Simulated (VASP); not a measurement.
Set up this calculation in VASP 6.6.1, as the native input.

* Task: single point
* Functional: PBEsol
* Potentials or basis: VASP PAW PBE potentials, release 64 (W_sv, N)
* Cutoff: 600 eV
* k mesh: 10 × 10 × 10
* Occupations: gaussian, width 0.15 eV
* Spin: no spin polarisation
* Dipole correction: no
* Further INCAR settings: ALGO = Normal; EDIFF = 1e-06; NBANDS = 40

The structure of W3N4 lies in POSCAR:

```
W3N4
1.0
    4.1802152799      0.0000000000      0.0000000000
    0.0000000000      4.1802152799      0.0000000000
    0.0000000000      0.0000000000      3.9607539777
W N
3 4
Direct
    0.5000000000      0.5000000000      0.0000000000
    0.0000000000      0.5000000000      0.5000000000
    0.5000000000      0.0000000000      0.5000000000
    0.5000000000      0.5000000000      0.5000000000
    0.5000000000      0.0000000000      0.0000000000
    0.0000000000      0.5000000000      0.0000000000
    0.0000000000      0.0000000000      0.5000000000
```

This cell differs from its parent crystal: engineering shear strain xz +0.0000, normal strain along z -0.0525.

One way to write it, as run:

INCAR

```
SYSTEM = W3N4
  PREC = Accurate
  ENCUT = 600
  EDIFF = 1E-6
  ISMEAR = 0
  SIGMA = 0.15
  LREAL = .False.
  LASPH = .True.
  NELM = 120
  ALGO = Normal
  ISIF = 2
  LWAVE = .False.
  LCHARG = .False.
  GGA = PS
  NBANDS = 40
  GGA_COMPAT = .False.
```

KPOINTS

```
Automatic mesh
0
Gamma
  10 10 10
  0 0 0
```

Potentials or basis: VASP PAW PBE potentials, release 64 (W_sv, N).

The run is started by

```sh
$ cat potpaw_PBE.64/W_sv/POTCAR potpaw_PBE.64/N/POTCAR > POTCAR
$ mpirun -np 1 vasp_std > vasp.out
```

It gave:

The pressure is 27.3 GPa and the band gap on the k mesh is zero (bands 31 and 32 overlap by 3.17 eV).

Caveat: the cell differs from its parent crystal (engineering shear strain xz +0.0000, normal strain along z -0.0525); the stress differs along the axes, from 10 to 62 GPa; the PAW data sets were made with another functional, which shifts forces and pressure a little; spin-orbit coupling is left out, which moves the levels of the heavy elements.

It took 5.2 min on 1 thread of Oxide Virtual Turin-like Processor, on a shared host, peak memory 0.39 GiB.
